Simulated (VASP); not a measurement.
# Pd (I4/mmm) in VASP: notebook

Pd is run at these levels: LDA; tasks: electric field gradients.

Program: VASP 6.6.1. These are calculated values, not measurements. Logs are shortened: lines on timing, memory, paths and dates and some standing lists are left out, and cuts for length are marked.

**1. The cell of the first run**

It takes space group I4/mmm (No. 139, tetragonal). The conventional cell has a = 2.751 Å, b = 2.751 Å, c = 4.006 Å, α = 90.00°, β = 90.00°, γ = 90.00°. Pd (site symmetry 4/mmm) has 12 Pd at 2.75 to 2.79 Å within 3.6 Å.

**2. Electric field gradients, LDA (zz strain of +3 %)**

INCAR reads:

```
PREC = Accurate ; ENCUT = 400
EDIFF = 1E-8 ; ISMEAR = -1
SIGMA = 0.05 ; LREAL = F
LASPH = T ; NELM = 120
ALGO = Normal ; ISIF = 2
LWAVE = F ; LCHARG = F
GGA = CA ; LEFG = T
NBANDS = 11 ; GGA_COMPAT = F
```

KPOINTS reads:

```
regular mesh
0
Gamma
  18 18 18
```

POSCAR reads:

```
Pd
1.0
    0.0000000000      1.9449000000      2.0032470000
    1.9449000000      0.0000000000      2.0032470000
    1.9449000000      1.9449000000      0.0000000000
Pd
1
Direct
    0.0000000000      0.0000000000      0.0000000000
```

Potentials or basis: VASP PAW LDA potentials, release 64 (Pd).

On the command line:

```bash
$ cat potpaw_LDA.64/Pd/POTCAR > POTCAR
$ mpirun -np 1 vasp_std > vasp.out
```

OUTCAR:

```text
PREC = Accurate
   ENCUT = 400
   EDIFF = 1E-8
   ISMEAR = -1
   LREAL = F
   LASPH = T
   NELM = 120
   ISIF = 2
   GGA = CA

 ion  position               nearest neighbor table
   1  0.000  0.000  0.000-

  LATTYP: Found a body centered tetragonal cell.
 ALAT       =     2.7505039575
 C/A-ratio  =     1.4566399692

  Lattice vectors:

 A1 = (  -1.9449000000,   0.0000000000,   2.0032470000)
 A2 = (   1.9449000000,   0.0000000000,   2.0032470000)
 A3 = (   0.0000000000,   1.9449000000,  -2.0032470000)

Analysis of symmetry for initial positions (statically):
=====================================================================
 Subroutine PRICEL returns:
 Original cell was already a primitive cell.

 Routine SETGRP: Setting up the symmetry group for a
 body centered tetragonal supercell.

 Subroutine GETGRP returns: Found 16 space group operations
 (whereof 16 operations were pure point group operations)
 out of a pool of 16 trial point group operations.

The static configuration has the point symmetry D_4h.

Analysis of symmetry for dynamics (positions and initial velocities):
=====================================================================
 Subroutine PRICEL returns:
 Original cell was already a primitive cell.

 Routine SETGRP: Setting up the symmetry group for a
 body centered tetragonal supercell.

 Subroutine GETGRP returns: Found 16 space group operations
 (whereof 16 operations were pure point group operations)
 out of a pool of 16 trial point group operations.

The dynamic configuration has the point symmetry D_4h.

 Subroutine INISYM returns: Found 16 space group operations
 (whereof 16 operations are pure point group operations),
 and found     1 'primitive' translations

----------------------------------------------------------------------------------------

                                     Primitive cell

  volume of cell :      15.1551

  direct lattice vectors                    reciprocal lattice vectors
     0.000000000  1.944900000  2.003247000    -0.257082626  0.257082626  0.249594783
     1.944900000  0.000000000  2.003247000     0.257082626 -0.257082626  0.249594783
     1.944900000  1.944900000  0.000000000     0.257082626  0.257082626 -0.249594783

  length of vectors
     2.792066359  2.792066359  2.750503957     0.440999444  0.440999444  0.440999444

  position of ions in fractional coordinates (direct lattice)
     0.000000000  0.000000000  0.000000000

  ion indices of the primitive-cell ions
   primitive index   ion index
                 1           1

----------------------------------------------------------------------------------------

 KPOINTS: regular mesh

Automatic generation of k-mesh.
 Grid dimensions read from file:
 generate k-points for:   18   18   18

 Generating k-lattice:

  Cartesian coordinates                     Fractional coordinates (reciprocal lattice)
    -0.014282368  0.014282368  0.013866377     0.055555556  0.000000000  0.000000000
     0.014282368 -0.014282368  0.013866377     0.000000000  0.055555556  0.000000000
     0.014282368  0.014282368 -0.013866377     0.000000000  0.000000000  0.055555556

  Length of vectors
     0.024499969  0.024499969  0.024499969

  Shift w.r.t. Gamma in fractional coordinates (k-lattice)
     0.000000000  0.000000000  0.000000000

 Subroutine IBZKPT returns following result:
 ===========================================

 Found    480 irreducible k-points:

 Following reciprocal coordinates:
            Coordinates               Weight
  0.000000  0.000000  0.000000      1.000000
  0.055556  0.000000  0.000000      8.000000
  0.111111  0.000000  0.000000      8.000000
  0.166667  0.000000  0.000000      8.000000
  0.222222  0.000000  0.000000      8.000000
  0.277778 -0.000000  0.000000      8.000000
[... 16 lines left out ...]
 -0.277778  0.055556  0.000000      8.000000
 -0.222222  0.055556  0.000000      8.000000
 [... further k-points ...]
   k-points           NKPTS =    480   k-points in BZ     NKDIM =    480   number of bands    NBANDS=     11
   number of dos      NEDOS =    301   number of ions     NIONS =      1
   total plane-waves  NPLWV =   5832
   dimension x,y,z NGX =    18 NGY =   18 NGZ =   18
   dimension x,y,z NGXF=    36 NGYF=   36 NGZF=   36
   ions per type =               1
   NGX,Y,Z   is equivalent  to a cutoff of  10.72, 10.72, 10.88 a.u.
   NGXF,Y,Z  is equivalent  to a cutoff of  21.44, 21.44, 21.76 a.u.
 SYSTEM =  unknown system
   PREC   = accura    normal or accurate (medium, high low for compatibility)
   ISTART =      0    job   : 0-new  1-cont  2-samecut
   ICHARG =      2    charge: 1-file 2-atom 10-const
   ISPIN  =      1    spin polarized calculation?
   LNONCOLLINEAR =      F non collinear calculations
   LSORBIT =      F    spin-orbit coupling
   LASPH  =      T    aspherical Exc in radial PAW
   ENCUT  =  400.0 eV  29.40 Ry    5.42 a.u.   4.55  4.55  4.49*2*pi/ulx,y,z
   NELM   =    120;   NELMIN=  2; NELMDL= -5     # of ELM steps
   EDIFF  = 0.1E-07   stopping-criterion for ELM
   LREAL  =      F    real-space projection
   EDIFFG = 0.1E-06   stopping-criterion for IOM
   NSW    =      0    number of steps for IOM
   IBRION =     -1    ionic relax: 0-MD 1-quasi-New 2-CG
   NFREE  =      0    steps in history (QN), initial steepest desc. (CG)
   ISIF   =      2    stress and relaxation
   ISYM   =      2    0-nonsym 1-usesym 2-fastsym
   POTIM  = 0.5000    time-step for ionic-motion
   TEBEG  =    0.0;   TEEND  =   0.0 temperature during run
   PSTRESS=    0.0 pullay stress
   NELECT =      10.0000    total number of electrons
   NUPDOWN=      -1.0000    fix difference up-down
   EMIN   =  10.00;   EMAX   =-10.00  energy-range for DOS
   EFERMI =   0.00;   METHOD = LEGACY
   ISMEAR =    -1;   SIGMA  =   0.05  broadening in eV -4-tet -1-fermi 0-gaus
   EFERMI_NEDOS =   21; number of points for ismear=-14 and -15
   IALGO  =     38    algorithm
   IMIX   =      4    mixing-type and parameters
     AMIX     =   0.40;   BMIX     =  1.00
     AMIX_MAG =   1.60;   BMIX_MAG =  1.00
  volume/ion in A,a.u.               =      15.16       102.27
  Fermi-wavevector in a.u.,A,eV,Ry     =   1.425242  2.693316 27.637699  2.031314
  Thomas-Fermi vector in A             =   2.545647
   LORBIT       =      0    0 simple, 1 ext, 2 COOP (PROOUT), +10 PAW based schemes
   GGA     = CA    functional components
   LHFCALC =     F    Hartree Fock is set to
   AEXX    =    0.0000 exact exchange contribution
   IVDW    =     0    specifies the selected vdW correction
   LEPSILON=     F    determine dielectric tensor
   LRPA    =     F    only Hartree local field effects (RPA)
 non-spin polarized calculation
  energy-cutoff  :      400.00
  volume of cell :       15.16
 maximum number of plane-waves:       292
   NGX =  9   NGY =  9   NGZ =  9

 number of electron      10.0000000 magnetization

 number of electron       9.9999993 magnetization

 Free energy of the ion-electron system (eV)
  ---------------------------------------------------
  ext. energy  EPLUGINS =         0.00000000
  ---------------------------------------------------
  free energy    TOTEN  =        -6.46359295 eV

  energy without entropy =       -6.44481800  energy(sigma->0) =       -6.45420548

 E-fermi :   9.1358     XC(G=0): -13.3523

 val. band max:        9.1346512257   @ k =  -0.4444   0.0556   0.2778
 cond. band min:       9.1360169765   @ k =   0.5000   0.3333   0.0556
 fundamental gap:      0.0013657509
 Fermi energy:         9.1357992018

 k-point     1 :       0.0000    0.0000    0.0000
  band No.  band energies     occupation
      1       2.1054      2.00000
      2       6.2027      2.00000
      3       6.4810      2.00000
      4       6.4810      2.00000
      5       7.8120      2.00000
      6       8.1001      2.00000
      7      26.2691      0.00000
      8      30.3886      0.00000
      9      31.0331      0.00000
     10      31.0331      0.00000
     11      35.0107      0.00000

 k-point     2 :       0.0556    0.0000    0.0000
  band No.  band energies     occupation
      1       2.2154      2.00000
      2       6.2150      2.00000
      3       6.4682      2.00000
      4       6.5188      2.00000
      5       7.7980      2.00000
      6       8.0783      2.00000
      7      26.3817      0.00000
      8      29.9882      0.00000
      9      30.8093      0.00000
     10      31.1544      0.00000
     11      35.0510      0.00000
[... 295 lines left out ...]
 k-point    24 :      -0.2222    0.0556    0.0000
  band No.  band energies     occupation
      1       3.8082      2.00000
      2       6.1785      2.00000
      3       6.5875      2.00000
      4       6.8515      2.00000
      5       7.8944      2.00000
      6       8.3024      2.00000
      7      23.7231      0.00000
      8      27.1512      0.00000
      9      30.7858      0.00000
     10      33.4677      0.00000
     11      33.9317      0.00000

 [... further k-points ...]

------------------------ aborting loop because EDIFF is reached ----------------------------------------

  FORCE on cell =-STRESS in cart. coord.  units (eV):
  Direction    XX          YY          ZZ          XY          YZ          ZX
  --------------------------------------------------------------------------------------
  -------------------------------------------------------------------------------------
  Total       -1.1853135     -1.1853135     -1.3477933      0.0000000      0.0000000     -0.0000000
  in kB     -125.3097254   -125.3097254   -142.4868676      0.0000000      0.0000000     -0.0000000
  external PRESSURE =    -131.0354394 kB  Pullay stress =       0.0000000 kB

 VOLUME and BASIS-vectors are now :
 -----------------------------------------------------------------------------
  energy-cutoff  :      400.00
  volume of cell :       15.16
      direct lattice vectors                 reciprocal lattice vectors
     0.000000000  1.944900000  2.003247000    -0.257082626  0.257082626  0.249594783
     1.944900000  0.000000000  2.003247000     0.257082626 -0.257082626  0.249594783
     1.944900000  1.944900000  0.000000000     0.257082626  0.257082626 -0.249594783

 POSITION                                       TOTAL-FORCE (eV/Angst)
 -----------------------------------------------------------------------------------
      0.00000      0.00000      0.00000         0.000000      0.000000      0.000000
 -----------------------------------------------------------------------------------
    total drift:                                0.000000      0.000000      0.000000

  FREE ENERGIE OF THE ION-ELECTRON SYSTEM (eV)
  ---------------------------------------------------
  free  energy   TOTEN  =        -6.4635929534 eV

  energy  without entropy=       -6.4448179975  energy(sigma->0) =       -6.45420548

 Electric field gradients (V/A^2)
---------------------------------------------------------------------
 ion       V_xx      V_yy      V_zz      V_xy      V_xz      V_yz
---------------------------------------------------------------------
   1       1.586     1.586    -3.171     0.002    -0.000    -0.000
---------------------------------------------------------------------

 Electric field gradients after diagonalization (V/A^2)
 (convention: |V_zz| > |V_xx| > |V_yy|)
----------------------------------------------------------------------
 ion       V_xx      V_yy      V_zz     asymmetry (V_yy - V_xx)/ V_zz
----------------------------------------------------------------------
   1       1.587     1.584    -3.171       0.001
----------------------------------------------------------------------

           NMR quadrupolar parameters

 Cq : quadrupolar parameter    Cq=e*Q*V_zz/h
 eta: asymmetry parameters     (V_yy - V_xx)/ V_zz
 Q  : nuclear electric quadrupole moment in mb (millibarn)
----------------------------------------------------------------------
 ion       Cq(MHz)       eta       Q (mb)
----------------------------------------------------------------------
   1      -0.008       0.001       1.000
----------------------------------------------------------------------
```

It took 50 s on 1 thread of Intel Xeon (Emerald Rapids), shared host; peak memory 0.16 GiB.

What came out:

```
Free energy                             : -6.4636 eV
Pressure                                : -13.1 GPa
Band gap on the k mesh                  : zero (bands 5 and 6 overlap by 1.61 eV)
Largest electric field gradient by atom : Pd -3.2 V/Å²
```

Electric field gradients, principal values (V/Å²):
| atom | least | middle | greatest (by size) |
| --- | --- | --- | --- |
| 1 Pd | 1.584 | 1.587 | -3.171 |

Caveat: the cell differs from its parent crystal (zz strain of +3 %); the cell stands under tension; without QUAD_EFG the Cq values of the log hold for a quadrupole moment of 1 mb, not for the nuclei.

**3. Electric field gradients, LDA (equal xx and yy strain of +1 %)**

INCAR reads:

```
PREC = Accurate
ENCUT = 400
EDIFF = 1E-8
ISMEAR = -1
SIGMA = 0.05
LREAL = F
LASPH = T
NELM = 120
ALGO = Normal
ISIF = 2
LWAVE = F
LCHARG = F
LEFG = T
NBANDS = 11
GGA_COMPAT = F
```

KPOINTS is that of step 2.

POSCAR reads:

```
Pd
1.0
    0.0000000000      1.9643490000      1.9449000000
    1.9643490000      0.0000000000      1.9449000000
    1.9643490000      1.9643490000      0.0000000000
Pd
1
Direct
    0.0000000000      0.0000000000      0.0000000000
```

Potentials or basis: VASP PAW LDA potentials, release 64 (Pd).

On the command line:

```bash
$ cat potpaw_LDA.64/Pd/POTCAR > POTCAR
$ mpirun -np 1 vasp_std > vasp.out
```

OUTCAR:

```text
PREC = Accurate
   ENCUT = 400
   EDIFF = 1E-8
   ISMEAR = -1
   LREAL = F
   LASPH = T
   NELM = 120
   ISIF = 2

 ion  position               nearest neighbor table
   1  0.000  0.000  0.000-

  LATTYP: Found a body centered tetragonal cell.
 ALAT       =     2.7780089970
 C/A-ratio  =     1.4002114479

  Lattice vectors:

 A1 = (   0.0000000000,  -1.9643490000,  -1.9449000000)
 A2 = (   0.0000000000,   1.9643490000,  -1.9449000000)
 A3 = (   1.9643490000,   0.0000000000,   1.9449000000)

Analysis of symmetry for initial positions (statically):
=====================================================================
 Subroutine PRICEL returns:
 Original cell was already a primitive cell.

 Routine SETGRP: Setting up the symmetry group for a
 body centered tetragonal supercell.

 Subroutine GETGRP returns: Found 16 space group operations
 (whereof 16 operations were pure point group operations)
 out of a pool of 16 trial point group operations.

The static configuration has the point symmetry D_4h.

Analysis of symmetry for dynamics (positions and initial velocities):
=====================================================================
 Subroutine PRICEL returns:
 Original cell was already a primitive cell.

 Routine SETGRP: Setting up the symmetry group for a
 body centered tetragonal supercell.

 Subroutine GETGRP returns: Found 16 space group operations
 (whereof 16 operations were pure point group operations)
 out of a pool of 16 trial point group operations.

[... 162 lines left out ...]
      6       8.1513      2.00000
      7      26.4234      0.00000
      8      30.9633      0.00000
      9      30.9633      0.00000
     10      31.1894      0.00000
     11      35.1387      0.00000
[... 309 lines left out ...]
 k-point    24 :      -0.2222    0.0556    0.0000
  band No.  band energies     occupation
      1       3.8912      2.00000
      2       6.2763      2.00000
      3       6.8235      2.00000
      4       6.8678      2.00000
      5       7.9654      2.00000
      6       8.5112      2.00000
      7      24.0342      0.00000
      8      27.4639      0.00000
      9      31.2054      0.00000
     10      33.5717      0.00000
     11      33.8865      0.00000

 [... further k-points ...]

------------------------ aborting loop because EDIFF is reached ----------------------------------------

  FORCE on cell =-STRESS in cart. coord.  units (eV):
  Direction    XX          YY          ZZ          XY          YZ          ZX
  --------------------------------------------------------------------------------------
  -------------------------------------------------------------------------------------
  Total       -1.1055877     -1.1055877     -1.0556758      0.0000000      0.0000000      0.0000000
  in kB     -118.0155469   -118.0155469   -112.6877113      0.0000000      0.0000000      0.0000000
  external PRESSURE =    -116.2396017 kB  Pullay stress =       0.0000000 kB

 VOLUME and BASIS-vectors are now :
 -----------------------------------------------------------------------------
  energy-cutoff  :      400.00
  volume of cell :       15.01
      direct lattice vectors                 reciprocal lattice vectors
     0.000000000  1.964349000  1.944900000    -0.254537254  0.254537254  0.257082626
     1.964349000  0.000000000  1.944900000     0.254537254 -0.254537254  0.257082626
     1.964349000  1.964349000  0.000000000     0.254537254  0.254537254 -0.257082626

 POSITION                                       TOTAL-FORCE (eV/Angst)
 -----------------------------------------------------------------------------------
      0.00000      0.00000      0.00000        -0.000000      0.000000      0.000000
 -----------------------------------------------------------------------------------
    total drift:                                0.000000      0.000000      0.000000

  FREE ENERGIE OF THE ION-ELECTRON SYSTEM (eV)
  ---------------------------------------------------
  free  energy   TOTEN  =        -6.4758001344 eV

  energy  without entropy=       -6.4572078453  energy(sigma->0) =       -6.46650399

 Electric field gradients (V/A^2)
---------------------------------------------------------------------
 ion       V_xx      V_yy      V_zz      V_xy      V_xz      V_yz
---------------------------------------------------------------------
   1      -0.534    -0.534     1.068     0.000     0.001     0.001
---------------------------------------------------------------------

 Electric field gradients after diagonalization (V/A^2)
 (convention: |V_zz| > |V_xx| > |V_yy|)
----------------------------------------------------------------------
 ion       V_xx      V_yy      V_zz     asymmetry (V_yy - V_xx)/ V_zz
----------------------------------------------------------------------
   1      -0.534    -0.534     1.068       0.000
----------------------------------------------------------------------

           NMR quadrupolar parameters

 Cq : quadrupolar parameter    Cq=e*Q*V_zz/h
 eta: asymmetry parameters     (V_yy - V_xx)/ V_zz
 Q  : nuclear electric quadrupole moment in mb (millibarn)
----------------------------------------------------------------------
 ion       Cq(MHz)       eta       Q (mb)
----------------------------------------------------------------------
   1       0.003       0.000       1.000
----------------------------------------------------------------------
```

stdout:

```text
POSCAR found type information on POSCAR Pd
 POSCAR found :  1 types and       1 ions
 scaLAPACK will be used
 LDA part: xc-table for (Slater(with rela. corr.)+CA(PZ))
 , standard interpolation
 POSCAR, INCAR and KPOINTS ok, starting setup
 FFT: planning ... GRIDC
 FFT: planning ... GRID_SOFT
 FFT: planning ... GRID
 WAVECAR not read
 entering main loop
ion   1
```

It took 42 s on 1 thread of Intel Xeon 8481C, shared host; peak memory 0.16 GiB.

Results:

```
Free energy                             : -6.4758 eV
Pressure                                : -11.6 GPa
Band gap on the k mesh                  : zero (bands 5 and 6 overlap by 1.53 eV)
Largest electric field gradient by atom : Pd +1.1 V/Å²
```

Levels at points of the mesh, in eV from the Fermi level:
```tsv
k point	band 1	band 2	band 3	band 4	band 5	band 6	band 7	band 8	band 9	band 10
(0.00, 0.00, 0.00)	-7.11	-2.83	-2.83	-2.73	-1.24	-1.15	17.12	21.66	21.66	21.89
(0.50, 0.00, 0.00)	-5.23	-2.87	-2.79	-0.04	0.00	0.98	7.11	16.49	20.64	20.85
(0.50, 0.50, 0.00)	-5.28	-5.01	-0.04	0.28	0.28	3.38	10.71	12.84	12.84	21.15
(0.50, 0.00, 0.50)	-5.28	-5.01	-0.04	0.25	0.31	3.18	10.44	13.00	13.05	21.32
```

Electric field gradients, principal values (V/Å²):
```csv
atom,least,middle,greatest (by size)
1 Pd,-0.534,-0.534,1.068
```

Caveat: the cell differs from its parent crystal (equal xx and yy strain of +1 %); the cell stands under tension; without QUAD_EFG the Cq values of the log hold for a quadrupole moment of 1 mb, not for the nuclei.

[end of part 1 of 2]
